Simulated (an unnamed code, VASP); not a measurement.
## B2C: VASP beside the unnamed code

```
B C
1.0
    -1.36917    1.36917    5.88897
     1.36917   -1.36917    5.88897
     1.36917    1.36917   -5.88897
B C
4 2
Direct
  0.43514 0.93514 0.50000
  0.06486 0.56486 0.50000
  0.31486 0.31486 0.00000
  0.68514 0.68514 0.00000
  0.00000 0.00000 0.00000
  0.75000 0.25000 0.50000
```

Alike in both runs: functional PBE; k mesh 16 × 16 × 16; occupations gaussian, width 0.1 eV; no spin polarisation.

The unnamed code relaxed the structure, and its values are those at the end. VASP's run is a single point on that final structure, the one shown.

|  | VASP | unnamed code |
| --- | --- | --- |
| version | VASP 6.6.1 | unnamed code |
| potentials or method | VASP PAW PBE potentials, release 64 (B, C) | scalar-relativistic, plane waves, PAW |
| plane-wave cutoff (eV) | 520 | 420 |
| valence electrons in the cell | 20 | 20 |

```csv
,VASP,unnamed code,unnamed code less VASP
gap on the k mesh at the Fermi level (eV),none,none,-
pressure (GPa),0.1,0.0,-0.17
rms of the force components (eV/Å),0.006,0.000,-0.0058
```

A gap of «none» marks a metal or a gap that the smearing closes.

Run times:

|  | VASP | unnamed code |
| --- | --- | --- |
| wall time | not given | 53 s |
| run on | 1 core | 1 thread |
| processor | AMD EPYC 7R43 (Zen 3) | Intel Xeon at 2.7 GHz |
| launch command | `mpirun -np 1 vasp_std > vasp.out` | `dft run input.yaml --threads 1 --pin off --max-ram 2560MiB --backend cpu --events-out ev --progress --plain --runs-dir out` |

Each time is that of a single run on a host shared with other jobs, which can slow it. The unnamed code's time covers its whole relaxation, of 4 steps. The unnamed code was a development build.
